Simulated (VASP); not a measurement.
# MgS (Fm-3m) in VASP: elastic constants with r2SCAN

Aim: the elastic constants of MgS with r2SCAN.

Program: VASP 6.6.1. These are calculated values, not measurements. Logs are shortened: lines on timing, memory, paths and dates and some standing lists are left out, and cuts for length are marked.

### Step 1. The cell of the first run

It takes space group Fm-3m (No. 225, cubic). The conventional cell has a = 5.124 Å, b = 5.124 Å, c = 5.124 Å, α = 90.00°, β = 90.00°, γ = 90.00°. Within 3.4 Å of Mg (site symmetry m-3m) lie 6 S at 2.56 Å. S (site symmetry m-3m) has 6 Mg at 2.56 Å within 3.4 Å.

### Step 2. Elastic constants, r2SCAN

Contents of INCAR:

```
SYSTEM = MgS
PREC = Accurate
ENCUT = 600
EDIFF = 1E-8
ISMEAR = 0
SIGMA = 0.01
LREAL = .FALSE.
LASPH = .TRUE.
NELM = 60
ALGO = Normal
ISIF = 3
LWAVE = .FALSE.
LCHARG = .FALSE.
METAGGA = R2SCAN
LMIXTAU = .TRUE.
NBANDS = 11
IBRION = 6
NFREE = 2
POTIM = 0.015
NSW = 1
```

Contents of KPOINTS:

```
Automatic mesh
0
G
  8 8 8
  0 0 0
```

Contents of POSCAR:

```
MgS
1.0
    0.0000000000      2.5621183323      2.5621183323
    2.5621183323      0.0000000000      2.5621183323
    2.5621183323      2.5621183323      0.0000000000
Mg S
1 1
Direct
    0.0000000000      0.0000000000      0.0000000000
    0.5000000000      0.5000000000      0.5000000000
```

Potentials or basis: VASP PAW PBE potentials, release 64 (Mg, S).

Started as:

```bash
> cat potpaw_PBE.64/Mg/POTCAR potpaw_PBE.64/S/POTCAR > POTCAR
> mpirun -np 1 vasp_std > vasp.out
```

OUTCAR:

```text
SYSTEM = MgS
   PREC = Accurate
   ENCUT = 600
   EDIFF = 1E-8
   ISMEAR = 0
   LREAL = .FALSE.
   LASPH = .TRUE.
   NELM = 60
   ISIF = 3
   METAGGA = R2SCAN
   IBRION = 6
   NFREE = 2
   POTIM = 0.015
   NSW = 1

 ion  position               nearest neighbor table
   1  0.000  0.000  0.000-   2 2.56   2 2.56   2 2.56   2 2.56   2 2.56   2 2.56
   2  0.500  0.500  0.500-   1 2.56   1 2.56   1 2.56   1 2.56   1 2.56   1 2.56

  LATTYP: Found a face centered cubic cell.
 ALAT       =     5.1242366646

  Lattice vectors:

 A1 = (   0.0000000000,   2.5621183323,   2.5621183323)
 A2 = (   2.5621183323,   0.0000000000,   2.5621183323)
 A3 = (   2.5621183323,   2.5621183323,   0.0000000000)

Analysis of symmetry for initial positions (statically):
=====================================================================
 Subroutine PRICEL returns:
 Original cell was already a primitive cell.

 Routine SETGRP: Setting up the symmetry group for a
 face centered cubic supercell.

 Subroutine GETGRP returns: Found 48 space group operations
 (whereof 48 operations were pure point group operations)
 out of a pool of 48 trial point group operations.

The static configuration has the point symmetry O_h .

Analysis of symmetry for dynamics (positions and initial velocities):
=====================================================================
 Subroutine PRICEL returns:
 Original cell was already a primitive cell.

 Routine SETGRP: Setting up the symmetry group for a
 face centered cubic supercell.

 Subroutine GETGRP returns: Found 48 space group operations
 (whereof 48 operations were pure point group operations)
 out of a pool of 48 trial point group operations.

The dynamic configuration has the point symmetry O_h .

 Subroutine INISYM returns: Found 48 space group operations
 (whereof 48 operations are pure point group operations),
 and found     1 'primitive' translations

----------------------------------------------------------------------------------------

                                     Primitive cell

  volume of cell :      33.6378

  direct lattice vectors                    reciprocal lattice vectors
     0.000000000  2.562118332  2.562118332    -0.195151018  0.195151018  0.195151018
     2.562118332  0.000000000  2.562118332     0.195151018 -0.195151018  0.195151018
     2.562118332  2.562118332  0.000000000     0.195151018  0.195151018 -0.195151018

  length of vectors
     3.623382494  3.623382494  3.623382494     0.338011478  0.338011478  0.338011478

  position of ions in fractional coordinates (direct lattice)
     0.000000000  0.000000000  0.000000000
     0.500000000  0.500000000  0.500000000

  ion indices of the primitive-cell ions
   primitive index   ion index
                 1           1
                 2           2

----------------------------------------------------------------------------------------

 KPOINTS: Automatic mesh

Automatic generation of k-mesh.
 Grid dimensions read from file:
 generate k-points for:    8    8    8

 Generating k-lattice:

  Cartesian coordinates                     Fractional coordinates (reciprocal lattice)
    -0.024393877  0.024393877  0.024393877     0.125000000  0.000000000  0.000000000
     0.024393877 -0.024393877  0.024393877     0.000000000  0.125000000  0.000000000
     0.024393877  0.024393877 -0.024393877     0.000000000  0.000000000  0.125000000
[... 108 lines left out ...]

------------------------ aborting loop because EDIFF is reached ----------------------------------------

  FORCE on cell =-STRESS in cart. coord.  units (eV):
  Direction    XX          YY          ZZ          XY          YZ          ZX
  --------------------------------------------------------------------------------------
  -------------------------------------------------------------------------------------
  Total        0.7428163      0.7428163      0.7428163     -0.0000000     -0.0000000      0.0000000
  in kB       35.3805395     35.3805395     35.3805395     -0.0000000     -0.0000000      0.0000000
  external PRESSURE =      35.3805395 kB  Pullay stress =       0.0000000 kB
[... 89 lines left out ...]
  FREE ENERGIE OF THE ION-ELECTRON SYSTEM (eV)
  ---------------------------------------------------
  free  energy   TOTEN  =       -15.4806931898 eV

  energy  without entropy=      -15.4806931898  energy(sigma->0) =      -15.48069319

[... ionic steps 4 to 14 ...]

--------------------------------------- Ionic step       15  -------------------------------------------

 number of electron       8.0000001 magnetization

------------------------ aborting loop because EDIFF is reached ----------------------------------------
[... 67 lines left out ...]
--------------------------------------- Ionic step       17  -------------------------------------------

 number of electron       8.0000000 magnetization

 Free energy of the ion-electron system (eV)
  ---------------------------------------------------
  ext. energy  EPLUGINS =         0.00000000
  ---------------------------------------------------
  free energy    TOTEN  =       -15.49603111 eV

  energy without entropy =      -15.49603111  energy(sigma->0) =      -15.49603111

 E-fermi :   4.0199     XC(G=0): -10.2954

 val. band max:        3.9119317450   @ k =   0.0000   0.0000   0.0000
 cond. band min:       7.4434155910   @ k =   0.5000   0.5000   0.0000
 fundamental gap:      3.5314838460
 Fermi energy:         4.0198578607

 k-point     1 :       0.0000    0.0000    0.0000
  band No.  band energies     occupation
      1      -9.5486      2.00000
      2       3.9116      2.00000
      3       3.9119      2.00000
      4       3.9119      2.00000
      5       8.9249      0.00000
      6      12.4061      0.00000
      7      12.4061      0.00000
      8      12.4065      0.00000
      9      14.9033      0.00000
     10      14.9041      0.00000
     11      17.5814      0.00000
[... 309 lines left out ...]
 k-point    24 :      -0.3750    0.2500    0.1250
  band No.  band energies     occupation
      1      -7.8722      2.00000
      2      -0.6706      2.00000
      3       1.6035      2.00000
      4       2.6502      2.00000
      5      10.2375      0.00000
      6      10.7825      0.00000
      7      13.1593      0.00000
      8      14.3622      0.00000
      9      17.2405      0.00000
     10      18.7393      0.00000
     11      20.6754      0.00000

 [... further k-points ...]
[... 5 lines left out ...]
  --------------------------------------------------------------------------------------
  -------------------------------------------------------------------------------------
  Total        0.7493393      0.7422056      0.7422056      0.0000000      0.0000000      0.0000000
  in kB       35.6912325     35.3514538     35.3514538      0.0000000      0.0000000      0.0000000
  external PRESSURE =      35.4647134 kB  Pullay stress =       0.0000000 kB
[... 17 lines left out ...]
  FREE ENERGIE OF THE ION-ELECTRON SYSTEM (eV)
  ---------------------------------------------------
  free  energy   TOTEN  =       -15.4960311119 eV

  energy  without entropy=      -15.4960311119  energy(sigma->0) =      -15.49603111

 INTERNAL STRAIN TENSORS FROM STRAINED CELLS
 ============================================

 INTERNAL STRAIN TENSOR FOR ION    1 for displacements in x,y,z  (eV/Angst):
          X           Y           Z          XY          YZ          ZX
  --------------------------------------------------------------------------------
  x     0.00000     0.00000    -0.00000     0.00000    -0.00000    -0.00000
  y     0.00000     0.00000     0.00000     0.00000     0.00000    -0.00000
  z     0.00000    -0.00000     0.00000     0.00000     0.00000     0.00000

 INTERNAL STRAIN TENSORS FROM DISPLACED ATOMS
 ============================================

 INTERNAL STRAIN TENSOR FOR ION    1 for displacements in x,y,z  (eV/Angst):
          X           Y           Z          XY          YZ          ZX
  --------------------------------------------------------------------------------
  x     0.00000     0.00000     0.00000     0.00000     0.00000     0.00000
  y     0.00000     0.00000     0.00000     0.00000     0.00000     0.00000
  z     0.00000     0.00000     0.00000     0.00000     0.00000     0.00000

 INTERNAL STRAIN TENSOR FOR ION    2 for displacements in x,y,z  (eV/Angst):
          X           Y           Z          XY          YZ          ZX
  --------------------------------------------------------------------------------
  x     0.00000     0.00000     0.00000     0.00000     0.00000     0.00000
  y     0.00000     0.00000     0.00000     0.00000     0.00000     0.00000
  z     0.00000     0.00000     0.00000     0.00000     0.00000     0.00000

 Eigenvectors and eigenvalues of the dynamical matrix
 ----------------------------------------------------

   1 f  =    8.003953 THz    50.290319 2PiTHz  266.983131 cm-1    33.101675 meV
             X         Y         Z           dx          dy          dz
      0.000000  0.000000  0.000000     0.753816   -0.000000    0.000000
      2.562118  2.562118  2.562118    -0.657085    0.000000    0.000000
[... 21 lines left out ...]
   6 f/i=    0.004847 THz     0.030454 2PiTHz    0.161674 cm-1     0.020045 meV
             X         Y         Z           dx          dy          dz
      0.000000  0.000000  0.000000     0.316085   -0.576066    0.000000
      2.562118  2.562118  2.562118     0.362616   -0.660869    0.000000

--------------------------------------------------------------------------------------------------------

 ELASTIC MODULI CONTR FROM IONIC RELAXATION (kBar)
 Direction    XX          YY          ZZ          XY          YZ          ZX
 --------------------------------------------------------------------------------
 XX           0.0000      0.0000      0.0000      0.0000      0.0000      0.0000
 YY           0.0000      0.0000      0.0000      0.0000      0.0000      0.0000
 ZZ           0.0000      0.0000      0.0000      0.0000      0.0000      0.0000
 XY           0.0000      0.0000      0.0000      0.0000      0.0000      0.0000
 YZ           0.0000      0.0000      0.0000      0.0000      0.0000      0.0000
 ZX           0.0000      0.0000      0.0000      0.0000      0.0000      0.0000
 --------------------------------------------------------------------------------

 TOTAL ELASTIC MODULI (kBar)
 Direction    XX          YY          ZZ          XY          YZ          ZX
 --------------------------------------------------------------------------------
 XX        1822.3017    463.8962    463.8962     -0.0000     -0.0000      0.0000
 YY         463.8962   1822.3017    463.8962      0.0000     -0.0000      0.0000
 ZZ         463.8962    463.8962   1822.3017     -0.0000      0.0000      0.0000
 XY          -0.0000      0.0000     -0.0000    634.9442      0.0000     -0.0000
 YZ          -0.0000     -0.0000      0.0000      0.0000    634.9442      0.0000
 ZX           0.0000      0.0000      0.0000     -0.0000      0.0000    634.9442
 --------------------------------------------------------------------------------
```

It took 30 min on 1 thread of AMD EPYC 9R45 (Zen 5), shared host; peak memory 0.24 GiB.

What came out:

```
Elastic constants C11, C12, C44                         : 186, 50, 63 GPa
Voigt bulk modulus                                      : 95 GPa
Highest phonon frequency at Γ, LO-TO splitting left out : 267 cm⁻¹
```

Phonon frequencies in cm⁻¹ (negative: imaginary):
| q point | frequencies |
| --- | --- |
| (0.000, 0.000, 0.000) | 0 0 0 267 267 267 |

Elastic tensor in Voigt notation (GPa, in the Cartesian axes of the cell as first typed):
```
186  50  50   0   0   0
 50 186  50   0   0   0
 50  50 186   0   0   0
  0   0   0  63   0   0
  0   0   0   0  63   0
  0   0   0   0   0  63
```

Clamped-ion elastic tensor (GPa):
```
186  50  50   0   0   0
 50 186  50   0   0   0
 50  50 186   0   0   0
  0   0   0  63   0   0
  0   0   0   0  63   0
  0   0   0   0   0  63
```

Note on the elastic constants: the cell is under a pressure of 3.5 GPa, the mean of the first three numbers on OUTCAR's first "in kB" line. By the convention of its IBRION = 6 tables, VASP leaves the pressure out of the nine constants of the upper-left block (C11, C12, …, C33). The slopes of stress against strain, which give the moduli and decide stability, include it. So 3.5 GPa was added to those nine, and the others, such as C44, are unchanged. That makes C11 186 GPa in place of 182, and the Voigt bulk modulus 95 GPa in place of 92. The table in the OUTCAR excerpt is as VASP printed it.

Caveat: the cell is under stress, which shifts elastic constants; the PAW data sets were made with another functional, which shifts forces and pressure a little.
